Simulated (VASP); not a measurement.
A run of VASP 6.6.1 is set up as follows.

File INCAR:

```
ALGO     = Normal         # electronic algorithm
EDIFF    = 1E-6           # SCF threshold, eV
ENCUT    = 500            # plane-wave cutoff, eV
GGA      = PE             # functional
GGA_COMPAT= F            
ISIF     = 2              # what is computed and relaxed
ISMEAR   = 0              # smearing method
IVDW     = 12             # dispersion correction
LASPH    = T              # aspherical terms in the spheres
LCHARG   = T              # write CHGCAR
LELF     = T              # ELF
LREAL    = F              # projectors in reciprocal space
LVHAR    = T            
LWAVE    = F              # write WAVECAR
NBANDS   = 24             # bands
NELM     = 120            # most SCF steps
PREC     = Accurate       # precision mode
SIGMA    = 0.1            # smearing width, eV
```

Contents of KPOINTS:

```
k-points
0
Gamma
  12 12 12
```

The input POSCAR:

```
BiSe3
1.0
    0.0000000000      3.5986531157      3.5986531157
    3.5986531157      0.0000000000      3.5986531157
    3.5986531157      3.5986531157      0.0000000000
Bi Se
1 3
Direct
    0.5000000000      0.5000000000      0.5000000000
    0.2500000000      0.2500000000      0.2500000000
    0.7500000000      0.7500000000      0.7500000000
    0.0000000000      0.0000000000      0.0000000000
```

Potentials or basis: VASP PAW PBE potentials, release 64 (Bi_d, Se).

Run with:

```sh
$ cat potpaw_PBE.64/Bi_d/POTCAR potpaw_PBE.64/Se/POTCAR > POTCAR
$ mpirun -np 1 vasp_std > vasp.out
```

Q: Predict the dispersion energy per atom.

A: -0.444 eV.

Q: Predict the pressure.

A: -3.0 GPa.

Caveat: an odd number of electrons without spin polarisation forces a metal; a magnetic or distorted state may lie lower.

Timing: the PBE+D3(BJ) single point behind this (4 atoms in its input) needed 3.7 min of wall time on one MPI rank of Intel Xeon 8481C. The host was shared with other jobs, which can slow a run.
